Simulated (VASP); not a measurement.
# Hf8Si13 (P1) in VASP: single point with PBEsol

Aim: the single point of Hf8Si13 with PBEsol.

Program: VASP 6.6.1. These are calculated values, not measurements. Logs are shortened: lines on timing, memory, paths and dates and some standing lists are left out, and cuts for length are marked.

### Step 1. The cell of the first run

The typed cell holds 21 atoms: a = 7.136 Å, b = 7.406 Å, c = 7.304 Å, α = 104.72°, β = 90.46°, γ = 89.80°.

### Step 2. Single point, PBEsol (atoms taken out)

INCAR

```
  PREC = Accurate
  ENCUT = 500
  EDIFF = 1E-6
  ISMEAR = 0
  SIGMA = 0.1
  LREAL = F
  LASPH = T
  NELM = 120
  ALGO = Normal
  ISIF = 2
  LWAVE = F
  LCHARG = T
  GGA = PS
  LELF = T
  LVHAR = T
  NBANDS = 82
  GGA_COMPAT = F
```

KPOINTS

```
Automatic mesh
0
Gamma
  5 5 5
```

POSCAR

```
Hf8Si13
1.0
   -0.0126950000      0.0262640000      7.1362840000
   -7.4063720000      0.0022230000      0.0125080000
    1.8534990000     -7.0648410000     -0.0292600000
Hf Si
8 13
Direct
    0.1264345852      0.4524655543      0.7876625951
    0.6216325675      0.4296561639      0.7932393760
    0.1257701083      0.9460227275      0.7942499756
    0.6269160389      0.9672730641      0.7964304536
    0.3719656202      0.0478483282      0.1971084516
    0.8750187545      0.0447995176      0.1994133905
    0.3742452411      0.5521634132      0.2064505474
    0.8785663923      0.5570776127      0.2071167174
    0.6281679426      0.2828564951      0.1166144697
    0.1252549018      0.7717175795      0.0965211761
    0.6250671636      0.7784247299      0.1303906547
    0.3545413201      0.2331780461      0.9182257096
    0.8984360015      0.2342087534      0.9223521800
    0.3882563075      0.7192221285      0.8803144189
    0.8619597580      0.7164631829      0.8794461772
    0.1282260106      0.1204981753      0.4950400215
    0.6258326758      0.1242661461      0.4942093772
    0.1296930183      0.6272933199      0.4979453113
    0.3729180291      0.3676177661      0.4930026662
    0.3746994891      0.8825992653      0.4977009245
    0.8749914213      0.8794729793      0.4990681504
```

Potentials or basis: VASP PAW PBE potentials, release 64 (Hf_pv, Si).

Run with:

```console
$ cat potpaw_PBE.64/Hf_pv/POTCAR potpaw_PBE.64/Si/POTCAR > POTCAR
$ mpirun -np 1 vasp_std > vasp.out
```

OUTCAR:

```text
PREC = Accurate
   ENCUT = 500
   EDIFF = 1E-6
   ISMEAR = 0
   LREAL = F
   LASPH = T
   NELM = 120
   ISIF = 2
   GGA = PS

 ion  position               nearest neighbor table
   1  0.126  0.452  0.788-  12 2.63  13 2.66  15 2.68  14 2.68  19 2.74  18 2.75  16 2.82  10 2.82
                             7 3.44   8 3.46   2 3.54   2 3.61   3 3.64   3 3.76
   2  0.622  0.430  0.793-  14 2.66  15 2.68  12 2.70  17 2.72  13 2.74  19 2.76   9 2.84  11 3.08
                             7 3.43   4 3.43   8 3.44   1 3.54   1 3.61
   3  0.126  0.946  0.794-  12 2.65  13 2.65  14 2.69  15 2.72  21 2.74  20 2.76  18 2.77  16 2.81
                            10 2.83   5 3.33   6 3.39   4 3.56   4 3.58   1 3.64   1 3.76
   4  0.627  0.967  0.796-  15 2.68  14 2.69  17 2.74  12 2.75  13 2.75  21 2.76  20 2.76   9 2.86
                            11 3.10   6 3.35   5 3.38   2 3.43   3 3.56   3 3.58
   5  0.372  0.048  0.197-  11 2.64  10 2.66   9 2.70  12 2.73  16 2.74  17 2.76  19 2.77  20 2.77
                            14 2.90   3 3.33   4 3.38   6 3.55   6 3.59   7 3.69   7 3.72
   6  0.875  0.045  0.199-  11 2.61  10 2.66   9 2.66  13 2.75  17 2.75  16 2.75  21 2.77  15 2.91
                             4 3.35   3 3.39   5 3.55   5 3.59   8 3.63   8 3.78
   7  0.374  0.552  0.206-  11 2.61   9 2.65  10 2.66  18 2.71  12 2.74  19 2.78  20 2.81  14 2.95
                             2 3.43   1 3.44   8 3.54   8 3.60   5 3.69   5 3.72
   8  0.879  0.557  0.207-  11 2.59  10 2.64   9 2.66  18 2.72  13 2.75  21 2.77  15 2.93   2 3.44
                             1 3.46   7 3.54   7 3.60   6 3.63   6 3.78
   9  0.628  0.283  0.117-  13 2.38  12 2.40   7 2.65   8 2.66   6 2.66   5 2.70   2 2.84   4 2.86

  10  0.125  0.772  0.097-  15 2.42  14 2.43   8 2.64   5 2.66   7 2.66   6 2.66   1 2.82   3 2.83

  11  0.625  0.778  0.130-  14 2.44  15 2.46   8 2.59   7 2.61   6 2.61   5 2.64   2 3.08   4 3.10
                            21 3.15
  12  0.355  0.233  0.918-   9 2.40   1 2.63   3 2.65   2 2.70   5 2.73   7 2.74   4 2.75
  13  0.898  0.234  0.922-   9 2.38   3 2.65   1 2.66   2 2.74   8 2.75   6 2.75   4 2.75
  14  0.388  0.719  0.880-  10 2.43  11 2.44   2 2.66   1 2.68   3 2.69   4 2.69   5 2.90   7 2.95

  15  0.862  0.716  0.879-  10 2.42  11 2.46   1 2.68   4 2.68   2 2.68   3 2.72   6 2.91   8 2.93

  16  0.128  0.120  0.495-  20 2.49  19 2.54  21 2.55   5 2.74   6 2.75   3 2.81   1 2.82
  17  0.626  0.124  0.494-  21 2.54  20 2.54  19 2.55   2 2.72   4 2.74   6 2.75   5 2.76
  18  0.130  0.627  0.498-  19 2.58  20 2.58  21 2.60   7 2.71   8 2.72   1 2.75   3 2.77
  19  0.373  0.368  0.493-  16 2.54  17 2.55  18 2.58   1 2.74   2 2.76   5 2.77   7 2.78
  20  0.375  0.883  0.498-  16 2.49  17 2.54  18 2.58   3 2.76   4 2.76   5 2.77   7 2.81
  21  0.875  0.879  0.499-  17 2.54  16 2.55  18 2.60   3 2.74   4 2.76   6 2.77   8 2.77  11 3.15

  LATTYP: Found a triclinic cell.
 ALAT       =     8.9841667503
 B/A-ratio  =     1.8242666273
 C/A-ratio  =     1.8153341921
 COS(alpha) =     0.0000355938
 COS(beta)  =     0.5421839164
 COS(gamma) =     0.8257699585

  Lattice vectors:

 A1 = (   5.5528730000,   7.0626180000,   0.0167520000)
 A2 = (  12.9719400000,   7.0341310000,  -7.1320400000)
 A3 = (  -3.7196930000,  14.1559460000,   7.1948040000)

Analysis of symmetry for initial positions (statically):
=====================================================================
 Subroutine PRICEL returns:
 Original cell was already a primitive cell.

 Routine SETGRP: Setting up the symmetry group for a
 triclinic supercell.

 Subroutine GETGRP returns: Found  1 space group operations
 (whereof  1 operations were pure point group operations)
 out of a pool of  2 trial point group operations.

The static configuration has the point symmetry C_1 .

Analysis of symmetry for dynamics (positions and initial velocities):
=====================================================================
 Subroutine PRICEL returns:
 Original cell was already a primitive cell.

 Routine SETGRP: Setting up the symmetry group for a
 triclinic supercell.

 Subroutine GETGRP returns: Found  1 space group operations
 (whereof  1 operations were pure point group operations)
 out of a pool of  2 trial point group operations.

The dynamic configuration has the point symmetry C_1 .

 Subroutine INISYM returns: Found  1 space group operations
 (whereof  1 operations are pure point group operations),
 and found     1 'primitive' translations

----------------------------------------------------------------------------------------

                                     Primitive cell

  volume of cell :     373.3693
[... 67 lines left out ...]
     0.000047300 -0.000103665  0.028026256     0.200000000  0.000000000 -0.000000000
    -0.027005938 -0.007085062 -0.000021966     0.000000000  0.200000000 -0.000000000
    -0.000008322 -0.028311815  0.000104182     0.000000000  0.000000000  0.200000000

  Length of vectors
     0.028026488  0.027919873  0.028312008

  Shift w.r.t. Gamma in fractional coordinates (k-lattice)
     0.000000000  0.000000000  0.000000000

 Subroutine IBZKPT returns following result:
 ===========================================

 Found     63 irreducible k-points:

 Following reciprocal coordinates:
            Coordinates               Weight
  0.000000  0.000000  0.000000      1.000000
  0.200000  0.000000 -0.000000      2.000000
  0.400000  0.000000 -0.000000      2.000000
 -0.000000  0.200000 -0.000000      2.000000
  0.200000  0.200000  0.000000      2.000000
  0.400000  0.200000  0.000000      2.000000
[... 16 lines left out ...]
 -0.200000  0.200000  0.200000      2.000000
  0.000000  0.400000  0.200000      2.000000
 [... further k-points ...]
   k-points           NKPTS =     63   k-points in BZ     NKDIM =     63   number of bands    NBANDS=     82
   number of dos      NEDOS =    301   number of ions     NIONS =     21
   total plane-waves  NPLWV = 157464
   dimension x,y,z NGX =    54 NGY =   54 NGZ =   54
   dimension x,y,z NGXF=   108 NGYF=  108 NGZF=  108
   ions per type =               8  13
   NGX,Y,Z   is equivalent  to a cutoff of  12.58, 12.12, 12.29 a.u.
   NGXF,Y,Z  is equivalent  to a cutoff of  25.16, 24.24, 24.58 a.u.
 SYSTEM =  unknown system
   PREC   = accura    normal or accurate (medium, high low for compatibility)
   ISTART =      0    job   : 0-new  1-cont  2-samecut
   ICHARG =      2    charge: 1-file 2-atom 10-const
   ISPIN  =      1    spin polarized calculation?
   LNONCOLLINEAR =      F non collinear calculations
   LSORBIT =      F    spin-orbit coupling
   LASPH  =      T    aspherical Exc in radial PAW
   ENCUT  =  500.0 eV  36.75 Ry    6.06 a.u.  13.01 13.50 13.32*2*pi/ulx,y,z
   NELM   =    120;   NELMIN=  2; NELMDL= -5     # of ELM steps
   EDIFF  = 0.1E-05   stopping-criterion for ELM
   LREAL  =      F    real-space projection
   EDIFFG = 0.1E-04   stopping-criterion for IOM
   NSW    =      0    number of steps for IOM
   IBRION =     -1    ionic relax: 0-MD 1-quasi-New 2-CG
   NFREE  =      0    steps in history (QN), initial steepest desc. (CG)
   ISIF   =      2    stress and relaxation
   ISYM   =      2    0-nonsym 1-usesym 2-fastsym
   POTIM  = 0.5000    time-step for ionic-motion
   TEBEG  =    0.0;   TEEND  =   0.0 temperature during run
   PSTRESS=    0.0 pullay stress
   NELECT =     132.0000    total number of electrons
   NUPDOWN=      -1.0000    fix difference up-down
   EMIN   =  10.00;   EMAX   =-10.00  energy-range for DOS
   EFERMI =   0.00;   METHOD = LEGACY
   ISMEAR =     0;   SIGMA  =   0.10  broadening in eV -4-tet -1-fermi 0-gaus
   EFERMI_NEDOS =   21; number of points for ismear=-14 and -15
   IALGO  =     38    algorithm
   IMIX   =      4    mixing-type and parameters
     AMIX     =   0.40;   BMIX     =  1.00
     AMIX_MAG =   1.60;   BMIX_MAG =  1.00
  volume/ion in A,a.u.               =      17.78       119.98
  Fermi-wavevector in a.u.,A,eV,Ry     =   1.157586  2.187520 18.231880  1.340005
  Thomas-Fermi vector in A             =   2.294196
   LORBIT       =      0    0 simple, 1 ext, 2 COOP (PROOUT), +10 PAW based schemes
   GGA     = PS    functional components
   LHFCALC =     F    Hartree Fock is set to
   AEXX    =    0.0000 exact exchange contribution
   IVDW    =     0    specifies the selected vdW correction
   LEPSILON=     F    determine dielectric tensor
   LRPA    =     F    only Hartree local field effects (RPA)
 non-spin polarized calculation
 Gauss-broadening in eV      SIGMA  =   0.10
  energy-cutoff  :      500.00
  volume of cell :      373.37
 maximum number of plane-waves:      9504
 NGX is ok and might be reduce to    54

 number of electron     132.0000003 magnetization

 Free energy of the ion-electron system (eV)
  ---------------------------------------------------
  ext. energy  EPLUGINS =         0.00000000
  ---------------------------------------------------
  free energy    TOTEN  =      -169.01646585 eV

  energy without entropy =     -168.97043790  energy(sigma->0) =     -168.99345188

 E-fermi :   6.6883     XC(G=0): -11.0781

 val. band max:        6.6861737941   @ k =   0.0000  -0.4000   0.4000
 cond. band min:       6.6908574719   @ k =   0.2000  -0.2000   0.2000
 fundamental gap:      0.0046836778
 Fermi energy:         6.6882672127

 k-point     1 :       0.0000    0.0000    0.0000
  band No.  band energies     occupation
      1     -23.9460      2.00000
      2     -23.8512      2.00000
      3     -23.8162      2.00000
      4     -23.8068      2.00000
      5     -23.7486      2.00000
      6     -23.7239      2.00000
[... 1933 lines left out ...]
     77       8.8539      0.00000
     78       9.2156      0.00000

 [... further k-points ...]

 [bands above 78 left out]

------------------------ aborting loop because EDIFF is reached ----------------------------------------

  FORCE on cell =-STRESS in cart. coord.  units (eV):
  Direction    XX          YY          ZZ          XY          YZ          ZX
  --------------------------------------------------------------------------------------
  -------------------------------------------------------------------------------------
  Total        0.4077860      0.1801460      0.3492222      0.0042788      0.2189810      0.1234253
  in kB        1.7498638      0.7730306      1.4985587      0.0183609      0.9396768      0.5296344
  external PRESSURE =       1.3404843 kB  Pullay stress =       0.0000000 kB

 VOLUME and BASIS-vectors are now :
 -----------------------------------------------------------------------------
  energy-cutoff  :      500.00
  volume of cell :      373.37
      direct lattice vectors                 reciprocal lattice vectors
    -0.012695000  0.026264000  7.136284000     0.000236500 -0.000518326  0.140131281
    -7.406372000  0.002223000  0.012508000    -0.135029691 -0.035425310 -0.000109832
     1.853499000 -7.064841000 -0.029260000    -0.000041609 -0.141559076  0.000520912

 POSITION                                       TOTAL-FORCE (eV/Angst)
 -----------------------------------------------------------------------------------
     -1.89280     -5.56038      0.88489        -0.031429      0.010925      0.001572
     -1.71982     -5.58683      4.41831         0.005348     -0.020809      0.021233
     -5.53605     -5.60584      0.88612         0.002757     -0.063824      0.022752
     -5.69576     -5.60804      4.46265        -0.034767     -0.049805      0.031051
      0.00624     -1.38266      2.64928         0.020535      0.090371      0.023380
      0.02670     -1.38574      6.23911        -0.025155      0.033163     -0.012615
[... 13 lines left out ...]
     -5.61913     -3.50437      2.67044         0.064179      0.007901      0.001355
     -5.59979     -3.50090      6.24058         0.045080      0.035830     -0.067501
 -----------------------------------------------------------------------------------
    total drift:                               -0.000205     -0.000292     -0.000049

  FREE ENERGIE OF THE ION-ELECTRON SYSTEM (eV)
  ---------------------------------------------------
  free  energy   TOTEN  =      -169.0164658509 eV

  energy  without entropy=     -168.9704379030  energy(sigma->0) =     -168.99345188
```

Wall time 43 min (1 thread of Oxide Virtual Turin-like, shared host); peak memory 1.2 GiB.

What came out:

```yaml
Free_energy: -169.0165 eV
Pressure: 0.1 GPa
Largest_force: 0.096 eV/Å
Band_gap_on_the_k_mesh: zero (bands 66 and 67 overlap by 0.25 eV)
```

Forces in eV/Å, atoms in the order of the input:
```
Hf  -0.031  0.011  0.002
Hf   0.005 -0.021  0.021
Hf   0.003 -0.064  0.023
Hf  -0.035 -0.050  0.031
Hf   0.021  0.090  0.023
Hf  -0.025  0.033 -0.013
Hf   0.004  0.015 -0.068
Hf  -0.024 -0.015  0.051
Si   0.008  0.028  0.003
Si   0.033  0.033  0.002
Si  -0.020  0.007 -0.036
Si  -0.013 -0.015 -0.009
Si   0.007 -0.010  0.009
Si   0.023  0.028  0.036
Si   0.000 -0.005 -0.040
Si  -0.042 -0.049 -0.005
Si   0.001 -0.055  0.057
Si   0.035  0.001 -0.027
Si  -0.058 -0.007  0.006
Si   0.064  0.008  0.001
Si   0.045  0.036 -0.068
```

Caveat: the cell differs from its parent crystal (atoms taken out); the PAW data sets were made with another functional, which shifts forces and pressure a little; spin-orbit coupling is left out, which moves the levels of the heavy elements.
